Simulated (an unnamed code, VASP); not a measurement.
Two plane-wave programs on Li

File INCAR:

```
PREC = Accurate ; ENCUT = 600
EDIFF = 1E-6 ; ISMEAR = -1
SIGMA = 0.05 ; LREAL = F
LASPH = T ; NELM = 80
ALGO = Normal ; ISIF = 3
LWAVE = F ; LCHARG = F
GGA = PE ; IVDW = 12
IBRION = 2 ; NSW = 60
EDIFFG = -0.005
```

The input KPOINTS:

```
Automatic mesh
0
Gamma
  14 14 14
```

Contents of POSCAR:

```
Li
1.0
    2.7937906620      0.0000000000      0.0000000000
    0.0000000000      2.7937906620      0.0000000000
    0.0000000000      0.0000000000      2.7937906620
Li
1
Direct
    0.0000000000      0.0000000000      0.0000000000
```

Input for the unnamed code:

```yaml
crystal:
  lattice:
    - [2.793790662, 0.0, 0.0]
    - [0.0, 2.793790662, 0.0]
    - [0.0, 0.0, 2.793790662]
  atoms:
    - { symbol: Li, position: [0.0, 0.0, 0.0] }
kpoints:
  mp_grid: { grid: [14, 14, 14] }
scf:
  occupations: { method: fermi_dirac, width: 0.05 }
hamiltonian:
  xc: pbe
  pseudopotentials: { kind: paw }
  dispersion: d3bj
output:
  forces: true
  stress: true
relax:
  f_tol: 0.005
  max_steps: 40
  cell: {}
```

Alike in both runs: task relaxation of cell and atoms; functional PBE; dispersion D3(BJ); k mesh 14 × 14 × 14; occupations fermi-dirac, width 0.05 eV; no spin polarisation.

|  | VASP | unnamed code |
| --- | --- | --- |
| version | VASP 6.6.1 | unnamed code |
| potentials or method | VASP PAW PBE potentials, release 64 (Li_sv) | PAW with the unnamed code's default frozen-core files, scalar-relativistic |
| plane-wave cutoff (eV) | 600 | 420 |
| valence electrons in the cell | 3 | 3 |

The unnamed code gave:

```
relaxed volume (Å³/atom)                                     : 18.27
relaxed cell length with the largest relative difference (Å) : 2.634
```

Q: What did VASP give for the same quantities?

A: Relaxed volume (Å³/atom): 17.96; relaxed cell length with the largest relative difference (Å): 2.619.

Noted on VASP's run: the cutoff is short for stress, so the pressure is rough; the volume moved by over 15 %.

Time and hardware:

- unnamed code: 3.6 s of wall time on 1 thread of an Arm Neoverse V2, started by `dft run input.yaml --threads 1 --pin off --max-ram 2048MiB --backend cpu --events-out ev --progress --plain --runs-dir out`.

Each time is that of a single run on a host shared with other jobs, which can slow it. The unnamed code's time covers its whole relaxation, of 5 steps. The unnamed code was a development build.
